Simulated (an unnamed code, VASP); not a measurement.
## CSO in VASP and in the unnamed code

```xyz
24
Lattice="9.0058 0.0000 0.0000 0.0000 9.0058 0.0000 0.0000 0.0000 9.0058" Properties=species:S:1:pos:R:3 pbc="T T T"
O     7.1525   -0.0584    0.4293
O     4.7011    4.4183   -0.2343
O     4.5290    7.4631    4.9754
O     2.2695    3.3480    6.6712
O     1.7455    3.8512    1.6676
O     5.4252    1.6688    6.1591
O     9.1039    5.3147    8.3006
O     4.6401    2.3493    2.1092
C     7.3220    0.0438    1.5718
C     5.3009    4.9506    0.6040
C     3.7136    7.2495    5.7746
C     2.1231    2.5511    5.8415
C     1.3761    4.5100    2.5462
C     5.5385    2.7413    5.7278
C     8.6940    4.2318    8.2933
C     4.1105    1.6692    1.3305
S     7.5509    0.1842    3.1065
S     6.1097    5.6600    1.7342
S     2.6123    6.9389    6.8373
S     1.9285    1.4716    4.7300
S     0.8819    5.4002    3.7261
S     5.6771    4.1802    5.1428
S     8.1286    2.7800    8.2881
S     3.4259    0.7303    0.2898
```

Alike in both runs: functional r2SCAN; dispersion D3(BJ); k mesh 1 × 1 × 1; occupations fermi-dirac, width 0.02 eV; no spin polarisation.

The unnamed code relaxed the structure, and its values are those at the end. VASP's run is a single point on that final structure, the one shown.

|  | VASP | unnamed code |
| --- | --- | --- |
| version | VASP 6.6.1 | unnamed code |
| potentials or method | VASP PAW PBE potentials, release 64 (O, C, S) | scalar-relativistic, plane waves, PAW |
| plane-wave cutoff (eV) | 520 | 500 |
| valence electrons in the cell | 128 | 128 |

```tsv
	VASP	unnamed code	unnamed code less VASP
rms of the force components (eV/Å)	0.435	0.082	-0.3533
```

VASP's potentials were made for PBE, not for r2SCAN. One of these differences is far larger than is usual between the two programs; its cause wasn't traced. The unnamed code's warnings: dispersion damping borrowed.

Noted on VASP's run: the standard files for N, O and F lose accuracy on very short bonds.

How long it took:

- unnamed code: 232 s of wall time on 2 threads of an Intel Xeon Platinum 8259CL (Skylake/Cascade Lake), started by `dft run input.yaml --threads 2 --pin off --max-ram 5120MiB --backend cpu --events-out ev --progress --plain --runs-dir out`.

Each time is that of a single run on a shared host, so it is rough. The unnamed code's time covers its whole relaxation, of 12 steps. The unnamed code was a development build.
